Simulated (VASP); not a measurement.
Wanted: the native input for a VASP 6.6.1 run.

```yaml
Task: single point
Functional: LDA
Potentials_or_basis: VASP PAW LDA potentials, release 64 (Sr_sv, Cd)
Cutoff: 500 eV
k_mesh: 6 × 6 × 6
Occupations: fermi-dirac, width 0.1 eV
Spin: no spin polarisation
Dipole_correction: no
Further_INCAR_settings: ALGO = Normal; EDIFF = 1e-06; NBANDS = 31
```

The structure of SrCd3 lies in POSCAR:

```
SrCd3
1.0
    0.0000000000      3.5978297369      3.5978297369
    3.5978297369      0.0000000000      3.5978297369
    3.5978297369      3.5978297369      0.0000000000
Sr Cd
1 3
Direct
    0.0000000000      0.0000000000      0.0000000000
    0.5000000000      0.5000000000      0.5000000000
    0.2500000000      0.2500000000      0.2500000000
    0.7500000000      0.7500000000      0.7500000000
```

These files were run (other wordings do the same):

INCAR

```
SYSTEM = SrCd3
ALGO = Normal ; EDIFF = 1E-6
ENCUT = 500 ; GGA = CA
GGA_COMPAT = .False. ; ISIF = 2
ISMEAR = -1 ; LASPH = .True.
LCHARG = .False. ; LREAL = .False.
LWAVE = .False. ; NBANDS = 31
NELM = 120 ; PREC = Accurate
SIGMA = 0.1
```

KPOINTS

```
k-points
0
Gamma
  6 6 6
  0 0 0
```

Potentials or basis: VASP PAW LDA potentials, release 64 (Sr_sv, Cd).

Launch:

```console
$ cat potpaw_LDA.64/Sr_sv/POTCAR potpaw_LDA.64/Cd/POTCAR > POTCAR
$ mpirun -np 1 vasp_std > vasp.out
```

Results of the run:

```json
{
 "Pressure": "0.3 GPa",
 "Band gap on the k mesh": "zero (bands 23 and 24 overlap by 1.53 eV)"
}
```

It took 84 s on 1 thread of Intel(R) Xeon(R) Processor (Emerald Rapids), with other jobs on the host, peak memory 0.21 GiB.
